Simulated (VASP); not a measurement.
Here is a VASP 6.6.1 calculation.

POSCAR

```
Si
1.0
   -1.6269149300      1.6269149300      1.3203298500
    1.6269149300     -1.6269149300      1.3203298500
    1.6269149300      1.6269149300     -1.3203298500
Si
1
Direct
    0.0000000000      0.0000000000      0.0000000000
```

Contents of INCAR.step1:

```
PREC = Accurate
ENCUT = 520
EDIFF = 1E-5
ISMEAR = -1
SIGMA = 0.05
LREAL = False
LASPH = True
NELM = 60
ALGO = Normal
ISIF = 2
LWAVE = True
GGA = PE
NBANDS = 8
```

INCAR.step2

```
PREC = Accurate
ENCUT = 520
EDIFF = 1E-6
ISMEAR = -1
SIGMA = 0.05
LREAL = False
LASPH = True
NELM = 60
ALGO = Normal
ISIF = 2
LWAVE = False
LCHARG = True
GGA = B3
LHFCALC = True
AEXX = 0.2
AGGAX = 0.72
AGGAC = 0.81
ALDAC = 0.19
PRECFOCK = Normal
LELF = True
LVHAR = True
ISTART = 1
NBANDS = 8
```

The input KPOINTS:

```
regular mesh
0
Gamma
  7 7 7
```

Potentials or basis: VASP PAW PBE potentials, release 64 (Si).

Launch:

```sh
$ cat potpaw_PBE.64/Si/POTCAR > POTCAR
$ cp INCAR.step1 INCAR
$ mpirun -np 1 vasp_std > vasp.out
$ cp INCAR.step2 INCAR
$ mpirun -np 1 vasp_std > vasp.out
```

(1) Estimate the pressure.

(2) Predict the band gap on the k mesh.

Results:

(1) 9.6 GPa.

(2) zero (bands 2 and 3 overlap by 14.50 eV).

Caveat: the k points lie up to 0.44 Å⁻¹ apart, too coarse for converged energies and pressures of a metal; the PAW data sets were made with another functional, which shifts forces and pressure a little.

The B3LYP single point behind this took 3.4 min (wall time) on one MPI rank of AMD EPYC 9R45 (Zen 5). The host was shared, so the time is rough.
